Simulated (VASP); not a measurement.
# H (Cmcm) in VASP: single point with LDA

Aim: the single point of H with LDA.

Program: VASP 6.6.1. These are calculated values, not measurements. Logs are shortened: lines on timing, memory, paths and dates and some standing lists are left out, and cuts for length are marked.

## Step 1: The cell of the first run

Symmetry: Cmcm, No. 63, orthorhombic system. The conventional cell has a = 3.277 Å, b = 5.327 Å, c = 6.206 Å, α = 90.00°, β = 90.00°, γ = 90.00°. Within 1.1 Å of H (site symmetry m) lie 1 H at 0.79 Å.

## Step 2: Single point, LDA (strained)

Contents of INCAR:

```
PREC = Accurate
ENCUT = 500
EDIFF = 1E-6
ISMEAR = 0
SIGMA = 0.02
LREAL = False
LASPH = True
NELM = 120
ALGO = Normal
ISIF = 2
LWAVE = False
LCHARG = False
NBANDS = 10
GGA_COMPAT = False
```

Contents of KPOINTS:

```
Automatic mesh
0
Gamma
  8 8 4
```

Contents of POSCAR:

```
H
1.0
    1.6386241835     -2.6634506580      0.0000000000
    1.6386241835      2.6634506580      0.0000000000
    0.0000000000      0.0000000000      6.2062451404
H
4
Direct
    0.5579016482      0.4420983518      0.9608580558
    0.4420983518      0.5579016482      0.0391419442
    0.4420983518      0.5579016482      0.4608580558
    0.5579016482      0.4420983518      0.5391419442
```

Potentials or basis: VASP PAW LDA potentials, release 64 (H).

On the command line:

```sh
$ cat potpaw_LDA.64/H/POTCAR > POTCAR
$ mpirun -np 1 vasp_std > vasp.out
```

OUTCAR:

```text
PREC = Accurate
   ENCUT = 500
   EDIFF = 1E-6
   ISMEAR = 0
   LREAL = False
   LASPH = True
   NELM = 120
   ISIF = 2

 ion  position               nearest neighbor table
   1  0.558  0.442  0.961-   2 0.79
   2  0.442  0.558  0.039-   1 0.79
   3  0.442  0.558  0.461-   4 0.79
   4  0.558  0.442  0.539-   3 0.79

  LATTYP: Found a base centered orthorhombic cell.
 ALAT       =     3.2772483670
 B/A-ratio  =     1.6254188635
 C/A-ratio  =     1.8937365880

  Lattice vectors:

 A1 = (   1.6386241835,  -2.6634506580,   0.0000000000)
 A2 = (   1.6386241835,   2.6634506580,   0.0000000000)
 A3 = (   0.0000000000,   0.0000000000,   6.2062451404)

Analysis of symmetry for initial positions (statically):
=====================================================================
 Subroutine PRICEL returns:
 Original cell was already a primitive cell.

 Routine SETGRP: Setting up the symmetry group for a
 base centered orthorhombic supercell.

 Subroutine GETGRP returns: Found  8 space group operations
 (whereof  4 operations were pure point group operations)
 out of a pool of  8 trial point group operations.

The static configuration has the point symmetry C_2h.
 The point group associated with its full space group is D_2h.

Analysis of symmetry for dynamics (positions and initial velocities):
=====================================================================
 Subroutine PRICEL returns:
 Original cell was already a primitive cell.

 Routine SETGRP: Setting up the symmetry group for a
 base centered orthorhombic supercell.

 Subroutine GETGRP returns: Found  8 space group operations
 (whereof  4 operations were pure point group operations)
 out of a pool of  8 trial point group operations.

The dynamic configuration has the point symmetry C_2h.
 The point group associated with its full space group is D_2h.

 Subroutine INISYM returns: Found  8 space group operations
 (whereof  4 operations are pure point group operations),
 and found     1 'primitive' translations

----------------------------------------------------------------------------------------

                                     Primitive cell

  volume of cell :      54.1730

  direct lattice vectors                    reciprocal lattice vectors
     1.638624183 -2.663450658  0.000000000     0.305134030 -0.187726399  0.000000000
     1.638624183  2.663450658  0.000000000     0.305134030  0.187726399  0.000000000
     0.000000000  0.000000000  6.206245140     0.000000000  0.000000000  0.161128021

  length of vectors
     3.127148641  3.127148641  6.206245140     0.358256859  0.358256859  0.161128021

  position of ions in fractional coordinates (direct lattice)
     0.557901648  0.442098352  0.960858056
     0.442098352  0.557901648  0.039141944
     0.442098352  0.557901648  0.460858056
     0.557901648  0.442098352  0.539141944

  ion indices of the primitive-cell ions
   primitive index   ion index
                 1           1
                 2           2
                 3           3
                 4           4

----------------------------------------------------------------------------------------

 KPOINTS: Automatic mesh

Automatic generation of k-mesh.
 Grid dimensions read from file:
 generate k-points for:    8    8    4

 Generating k-lattice:

  Cartesian coordinates                     Fractional coordinates (reciprocal lattice)
     0.038141754 -0.023465800  0.000000000     0.125000000  0.000000000  0.000000000
     0.038141754  0.023465800  0.000000000     0.000000000  0.125000000  0.000000000
     0.000000000  0.000000000  0.040282005     0.000000000  0.000000000  0.250000000

  Length of vectors
     0.044782107  0.044782107  0.040282005

  Shift w.r.t. Gamma in fractional coordinates (k-lattice)
     0.000000000  0.000000000  0.000000000

 Subroutine IBZKPT returns following result:
 ===========================================

 Found     63 irreducible k-points:

 Following reciprocal coordinates:
            Coordinates               Weight
  0.000000  0.000000  0.000000      1.000000
  0.125000 -0.000000  0.000000      4.000000
  0.250000 -0.000000  0.000000      4.000000
  0.375000 -0.000000  0.000000      4.000000
  0.500000 -0.000000  0.000000      2.000000
  0.125000  0.125000  0.000000      2.000000
[... 16 lines left out ...]
  0.125000 -0.000000  0.250000      8.000000
  0.250000 -0.000000  0.250000      8.000000
 [... further k-points ...]
   k-points           NKPTS =     63   k-points in BZ     NKDIM =     63   number of bands    NBANDS=     10
   number of dos      NEDOS =    301   number of ions     NIONS =      4
   total plane-waves  NPLWV =  27648
   dimension x,y,z NGX =    24 NGY =   24 NGZ =   48
   dimension x,y,z NGXF=    48 NGYF=   48 NGZF=   96
   ions per type =               4
   NGX,Y,Z   is equivalent  to a cutoff of  12.76, 12.76, 12.86 a.u.
   NGXF,Y,Z  is equivalent  to a cutoff of  25.52, 25.52, 25.72 a.u.
 SYSTEM =  unknown system
   PREC   = accura    normal or accurate (medium, high low for compatibility)
   ISTART =      0    job   : 0-new  1-cont  2-samecut
   ICHARG =      2    charge: 1-file 2-atom 10-const
   ISPIN  =      1    spin polarized calculation?
   LNONCOLLINEAR =      F non collinear calculations
   LSORBIT =      F    spin-orbit coupling
   LASPH  =      T    aspherical Exc in radial PAW
   ENCUT  =  500.0 eV  36.75 Ry    6.06 a.u.   5.70  5.70 11.32*2*pi/ulx,y,z
   NELM   =    120;   NELMIN=  2; NELMDL= -5     # of ELM steps
   EDIFF  = 0.1E-05   stopping-criterion for ELM
   LREAL  =      F    real-space projection
   EDIFFG = 0.1E-04   stopping-criterion for IOM
   NSW    =      0    number of steps for IOM
   IBRION =     -1    ionic relax: 0-MD 1-quasi-New 2-CG
   NFREE  =      0    steps in history (QN), initial steepest desc. (CG)
   ISIF   =      2    stress and relaxation
   ISYM   =      2    0-nonsym 1-usesym 2-fastsym
   POTIM  = 0.5000    time-step for ionic-motion
   TEBEG  =    0.0;   TEEND  =   0.0 temperature during run
   PSTRESS=    0.0 pullay stress
   NELECT =       4.0000    total number of electrons
   NUPDOWN=      -1.0000    fix difference up-down
   EMIN   =  10.00;   EMAX   =-10.00  energy-range for DOS
   EFERMI =   0.00;   METHOD = LEGACY
   ISMEAR =     0;   SIGMA  =   0.02  broadening in eV -4-tet -1-fermi 0-gaus
   EFERMI_NEDOS =   21; number of points for ismear=-14 and -15
   IALGO  =     38    algorithm
   IMIX   =      4    mixing-type and parameters
     AMIX     =   0.40;   BMIX     =  1.00
     AMIX_MAG =   1.60;   BMIX_MAG =  1.00
  volume/ion in A,a.u.               =      13.54        91.39
  Fermi-wavevector in a.u.,A,eV,Ry     =   0.686806  1.297874  6.417895  0.471702
  Thomas-Fermi vector in A             =   1.767139
   LORBIT       =      0    0 simple, 1 ext, 2 COOP (PROOUT), +10 PAW based schemes
   GGA     = CA    functional components
   LHFCALC =     F    Hartree Fock is set to
   AEXX    =    0.0000 exact exchange contribution
   IVDW    =     0    specifies the selected vdW correction
   LEPSILON=     F    determine dielectric tensor
   LRPA    =     F    only Hartree local field effects (RPA)
 non-spin polarized calculation
 Gauss-broadening in eV      SIGMA  =   0.02
  energy-cutoff  :      500.00
  volume of cell :       54.17
 maximum number of plane-waves:      1388
   NGX = 11   NGY = 11   NGZ = 23

 number of electron       3.9999999 magnetization

 Free energy of the ion-electron system (eV)
  ---------------------------------------------------
  ext. energy  EPLUGINS =         0.00000000
  ---------------------------------------------------
  free energy    TOTEN  =       -13.51746425 eV

  energy without entropy =      -13.51746425  energy(sigma->0) =      -13.51746425

 E-fermi :  -7.8696     XC(G=0):  -5.5150

 val. band max:       -8.0130871619   @ k =   0.3750   0.3750   0.0000
 cond. band min:      -0.5967502972   @ k =   0.0000   0.0000   0.0000
 fundamental gap:      7.4163368646
 Fermi energy:        -7.8695622881

 k-point     1 :       0.0000    0.0000    0.0000
  band No.  band energies     occupation
      1     -10.3605      2.00000
      2      -9.3555      2.00000
      3      -0.5968      0.00000
      4       3.9325      0.00000
      5       7.1643      0.00000
      6       8.5564      0.00000
      7       9.5320      0.00000
      8      12.3187      0.00000
      9      12.6667      0.00000
     10      12.7378      0.00000

 k-point     2 :       0.1250   -0.0000    0.0000
  band No.  band energies     occupation
      1     -10.2000      2.00000
      2      -9.2216      2.00000
      3      -0.3315      0.00000
      4       3.5403      0.00000
      5       6.6338      0.00000
      6       8.2222      0.00000
      7       8.7407      0.00000
      8      10.8615      0.00000
      9      12.4864      0.00000
     10      12.9972      0.00000

 k-point     3 :       0.2500   -0.0000    0.0000
  band No.  band energies     occupation
      1      -9.7730      2.00000
      2      -8.8733      2.00000
      3       0.3993      0.00000
      4       2.4518      0.00000
      5       5.0065      0.00000
      6       7.7324      0.00000
      7       8.3064      0.00000
      8       9.3899      0.00000
      9      11.0578      0.00000
     10      12.1420      0.00000

 k-point     4 :       0.3750   -0.0000    0.0000
  band No.  band energies     occupation
      1      -9.2715      2.00000
      2      -8.4796      2.00000
      3       0.6597      0.00000
      4       2.1329      0.00000
      5       3.5368      0.00000
      6       6.9551      0.00000
      7       7.7714      0.00000
      8       8.5133      0.00000
      9       9.0272      0.00000
     10      11.7833      0.00000
[... 222 lines left out ...]
 k-point    22 :       0.0000    0.0000    0.2500
  band No.  band energies     occupation
      1     -10.2366      2.00000
      2      -9.5319      2.00000
      3      -0.0513      0.00000
      4       3.0579      0.00000
      5       7.2641      0.00000
      6       8.1866      0.00000
      7       9.9124      0.00000
      8      11.4033      0.00000
      9      12.8778      0.00000
     10      14.3532      0.00000

 k-point    23 :       0.1250   -0.0000    0.2500
  band No.  band energies     occupation
      1     -10.0787      2.00000
      2      -9.3924      2.00000
      3       0.1920      0.00000
      4       2.9573      0.00000
      5       6.4787      0.00000
      6       7.3027      0.00000
      7       9.4951      0.00000
      8      10.8575      0.00000
      9      12.2785      0.00000
     10      13.7133      0.00000

 k-point    24 :       0.2500   -0.0000    0.2500
  band No.  band energies     occupation
      1      -9.6596      2.00000
      2      -9.0275      2.00000
      3       0.8367      0.00000
      4       2.3786      0.00000
      5       4.8120      0.00000
      6       6.3065      0.00000
      7       8.8986      0.00000
      8       9.8309      0.00000
      9      11.0371      0.00000
     10      11.4051      0.00000

 [... further k-points ...]
[... 5 lines left out ...]
  --------------------------------------------------------------------------------------
  -------------------------------------------------------------------------------------
  Total       -0.2349354     -0.7194744     -0.4807525      0.0000000      0.0000000      0.0000000
  in kB       -6.9482598    -21.2785961    -14.2183513      0.0000000      0.0000000      0.0000000
  external PRESSURE =     -14.1484024 kB  Pullay stress =       0.0000000 kB

 VOLUME and BASIS-vectors are now :
 -----------------------------------------------------------------------------
  energy-cutoff  :      500.00
  volume of cell :       54.17
      direct lattice vectors                 reciprocal lattice vectors
     1.638624183 -2.663450658  0.000000000     0.305134030 -0.187726399  0.000000000
     1.638624183  2.663450658  0.000000000     0.305134030  0.187726399  0.000000000
     0.000000000  0.000000000  6.206245140     0.000000000  0.000000000  0.161128021

 POSITION                                       TOTAL-FORCE (eV/Angst)
 -----------------------------------------------------------------------------------
      1.63862     -0.30844      5.96332         0.000000      0.356927      0.290481
      1.63862      0.30844      0.24292         0.000000     -0.356927     -0.290481
      1.63862      0.30844      2.86020         0.000000     -0.356927      0.290481
      1.63862     -0.30844      3.34605         0.000000      0.356927     -0.290481
 -----------------------------------------------------------------------------------
    total drift:                               -0.000000     -0.000000     -0.000000

  FREE ENERGIE OF THE ION-ELECTRON SYSTEM (eV)
  ---------------------------------------------------
  free  energy   TOTEN  =       -13.5174642527 eV

  energy  without entropy=      -13.5174642527  energy(sigma->0) =      -13.51746425
```

It took 27 s on 1 thread of Intel Xeon 8481C, shared host; peak memory 0.15 GiB.

What came out:

- Free energy: -13.5175 eV
- Pressure: -1.4 GPa
- Largest force: 0.460 eV/Å
- Band gap on the k mesh: 7.42 eV (least direct gap 7.66 eV)

Forces on the atoms (eV/Å):
```
H    0.000  0.357  0.290
H    0.000 -0.357 -0.290
H    0.000 -0.357  0.290
H    0.000  0.357 -0.290
```

Stress tensor (GPa, compression positive):
```
-0.69  0.00  0.00
 0.00 -2.13  0.00
 0.00  0.00 -1.42
```

Caveat: the cell differs from its parent crystal (strained). A k mesh can miss the band edges.
